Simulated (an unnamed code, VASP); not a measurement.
Two plane-wave programs on TiSi2

```xyz
3
Lattice="-1.4729 1.7121 4.2121 1.4729 -1.7121 4.2121 1.4729 1.7121 -4.2121" Properties=species:S:1:pos:R:3 pbc="T T T"
Ti    0.0000    0.0000    0.0000
Si    0.0000    0.0000    5.6448
Si    0.0000    0.0000    2.7793
```

Alike in both runs: task relaxation of cell and atoms; functional revPBE; k mesh 12 × 12 × 12; occupations fermi-dirac, width 0.05 eV; no spin polarisation.

|  | VASP | unnamed code |
| --- | --- | --- |
| version | VASP 6.6.1 | unnamed code |
| potentials or method | VASP PAW PBE potentials, release 64 (Ti_sv, Si) | unnamed-code PAW |
| plane-wave cutoff (eV) | 600 | 420 |
| valence electrons in the cell | 20 | 20 |

VASP gave:

| Property | Result |
| --- | --- |
| gap on the k mesh at the Fermi level, each at its own relaxed structure (eV) | none |
| relaxed volume (Å³/atom) | 14.36 |
| relaxed length of the cell vector where the two differ most in proportion (Å) | 4.791 |

Problem. Which values does the unnamed code return?

Solution. gap on the k mesh at the Fermi level, each at its own relaxed structure (eV): none; relaxed volume (Å³/atom): 14.39; relaxed length of the cell vector where the two differ most in proportion (Å): 4.795.

VASP's potentials were made for PBE, not for revPBE. A gap of «none» marks a metal or a gap that the smearing closes.

Noted on the unnamed code's run: the plane-wave basis is chosen anew once the cell has moved, so the energies of steps on either side of that aren't comparable.

Run times:

- unnamed code: 26 s of wall time on 2 threads of an Intel Xeon Platinum 8259CL (Skylake/Cascade Lake), started by `dft run input.yaml --threads 2 --pin off --max-ram 5632MiB --backend cpu --events-out ev --progress --plain --runs-dir out`.

Each run was timed once on a host shared with other jobs, which can slow it. The unnamed code's time covers its whole relaxation, of 5 steps. The unnamed code was a development build. These times show the scale of the cost.
